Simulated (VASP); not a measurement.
Na2S, 18 atoms in the cell. Symmetry: Fm-3m, No. 225, cubic system. Conventional cell: a = 6.567 Å, b = 6.567 Å, c = 6.567 Å, α = 90.00°, β = 90.00°, γ = 90.00°. Within 3.7 Å of Na (site symmetry -43m) lie 4 S at 2.84 Å and 6 Na at 3.28 Å. S (site symmetry m-3m) has 8 Na at 2.84 Å within 3.7 Å. 

```yaml
Program: VASP 6.6.1
Task: single point
Functional: PBE
Potentials_or_basis: VASP PAW PBE potentials, release 64 (Na_pv, S)
Cutoff: 500 eV
k_mesh: 3 × 3 × 3
Occupations: gaussian, width 0.01 eV
Spin: no spin polarisation
Dipole_correction: no
Further_INCAR_settings: ALGO = Normal; EDIFF = 1e-06; NBANDS = 75
```

Potentials or basis: VASP PAW PBE potentials, release 64 (Na_pv, S).

Run with:

```bash
$ cat potpaw_PBE.64/Na_pv/POTCAR potpaw_PBE.64/S/POTCAR > POTCAR
$ mpirun -np 1 vasp_std > vasp.out
```

Hardware: 1 thread of Intel(R) Xeon(R) Platinum 8375C CPU @ 2.90GHz (Ice Lake), with other jobs on the host.

Problem. How long does it take, and how much memory?

Solution. It took 4.7 min on 1 thread of Intel(R) Xeon(R) Platinum 8375C CPU @ 2.90GHz (Ice Lake) (shared host), peak memory 0.6 GiB. Counts: scf iterations 14, k points 10.
